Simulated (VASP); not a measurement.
Input of a VASP 6.6.1 run:

INCAR

```
SYSTEM = RbMgSbO3
  PREC = Accurate
  ENCUT = 840
  EDIFF = 1E-6
  ISMEAR = -1
  SIGMA = 0.05
  LREAL = .False.
  LASPH = .True.
  NELM = 120
  ALGO = Normal
  ISIF = 2
  LWAVE = .False.
  LCHARG = .False.
  GGA = PE
  NBANDS = 35
  GGA_COMPAT = .False.
```

Contents of KPOINTS:

```
regular mesh
0
Gamma
  6 6 6
  0 0 0
```

POSCAR

```
RbMgSbO3
1.0
    3.1430084492      1.8146167742      3.7695942655
   -3.1430084492      1.8146167742      3.7695942655
    0.0000000000     -3.6292335484      3.7695942655
Sb Rb Mg O
1 1 1 3
Direct
    0.5701276200      0.5701276200      0.5701276200
    0.8952780900      0.8952780900      0.8952780900
    0.3185392300      0.3185392300      0.3185392300
    0.4946454750      0.9672602300      0.4946454750
    0.9672602300      0.4946454750      0.4946454750
    0.4946454750      0.4946454750      0.9672602300
```

Potentials or basis: VASP PAW PBE potentials, release 64 (Sb_d_GW, Rb_sv, Mg_sv, O).

Launch:

```bash
$ cat potpaw_PBE.64/Sb_d_GW/POTCAR potpaw_PBE.64/Rb_sv/POTCAR potpaw_PBE.64/Mg_sv/POTCAR potpaw_PBE.64/O/POTCAR > POTCAR
$ mpirun -np 1 vasp_std > vasp.out
```

Predict the largest force.

0.050 eV/Å.

Predict the band gap on the k mesh.

2.82 eV (least direct gap 2.84 eV).

Stress tensor (GPa, compression positive):
```
0.23 0.00 0.00
0.00 0.23 0.00
0.00 0.00 2.26
```

Caveat: spin-orbit coupling is left out, which moves the levels of the heavy elements. A k mesh can miss the band edges.

Time and hardware: the PBE single point behind this (6 atoms in its input) took 3.6 min (wall time) on one MPI rank of AMD EPYC 9R45 (Zen 5). The host was shared with other jobs.
